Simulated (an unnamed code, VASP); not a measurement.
TiO: VASP beside the unnamed code

```
Ti O
1.0
     5.32681    0.00000    0.00000
     0.00000    5.32681    0.00000
     0.00000    0.00000    2.66341
Ti O
4 4
Direct
  0.99620 0.00725 0.01525
  0.99816 0.49267 0.01871
  0.49133 0.00176 0.01620
  0.49588 0.49376 0.01776
  0.24659 0.24533 0.52302
  0.25984 0.75098 0.52733
  0.75137 0.25553 0.52333
  0.74620 0.75145 0.51235
```

Alike in both runs: task single point; functional PBE; k mesh 1 × 1 × 1; collinear spin.

```csv
,VASP,unnamed code
version,VASP 6.6.1,unnamed-code development build ahead of 0.2.0
potentials or method,"VASP PAW PBE potentials, release 64 (Ti_sv, O)","PAW (an earlier, plane waves, scalar-relativistic"
plane-wave cutoff (eV),600,930
occupations,"fermi-dirac, width 0.1 eV",fermi-dirac
```

The unnamed code gave:

| Item | Value |
| --- | --- |
| net moment per atom (μB) | 0.25 |
| size of the moment on the site where the two differ most (μB) | 0.34 |

Problem. What did VASP give for the same quantities?

Solution. net moment per atom (μB): 0.15; size of the moment on the site where the two differ most (μB): 0.13.

The net moments are unlike, so the other rows may belong to different states. Site moments also hang on the region over which each program counts them. The unnamed code's warnings: seeded moment not kept, stability check not made.

The k mesh is coarse, so the values compare programs but aren't converged.
